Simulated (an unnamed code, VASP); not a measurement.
## Sn: VASP beside the unnamed code

```xyz
4
Lattice="1.9964 1.1526 8.6025 -1.9964 1.1526 8.6025 0.0000 -2.3052 8.6025" Properties=species:S:1:pos:R:3 pbc="T T T"
Sn    0.0000    0.0000   24.3785
Sn    0.0000    0.0000    5.3619
Sn    0.0000    0.0000   20.4456
Sn    0.0000    0.0000    1.4290
```

Alike in both runs: functional LDA; k mesh 6 × 6 × 6; occupations gaussian, width 0.1 eV; no spin polarisation.

The unnamed code relaxed the structure, and its values are those at the end. VASP's run is a single point on that final structure, the one shown.

```csv
,VASP,unnamed code
version,VASP 6.6.1,unnamed code
potentials or method,"VASP PAW LDA potentials, release 64 (Sn_d)","scalar-relativistic, plane waves, PAW"
plane-wave cutoff (eV),520,420
valence electrons in the cell,56,56
```

```csv
,VASP,unnamed code,unnamed code less VASP
gap on the k mesh at the Fermi level (eV),none,none,-
pressure (GPa),-0.1,-0.1,0.00
rms of the force components (eV/Å),0.005,0.007,+0.0023
```

LDA's correlation is that of Perdew and Zunger in VASP and of Perdew and Wang (1992) in the unnamed code. A gap of «none» marks a metal or a gap that the smearing closes.

How long it took:

- unnamed code: 151 s of wall time on 1 thread of an Intel Xeon Platinum 8488C (Sapphire Rapids), started by `dft run input.yaml --threads 1 --pin off --max-ram 2560MiB --backend cpu --events-out ev --progress --plain --runs-dir out`.

Each time is that of a single run on a shared host, so it is rough. The unnamed code's time covers its whole relaxation, of 22 steps. The unnamed code was a development build.
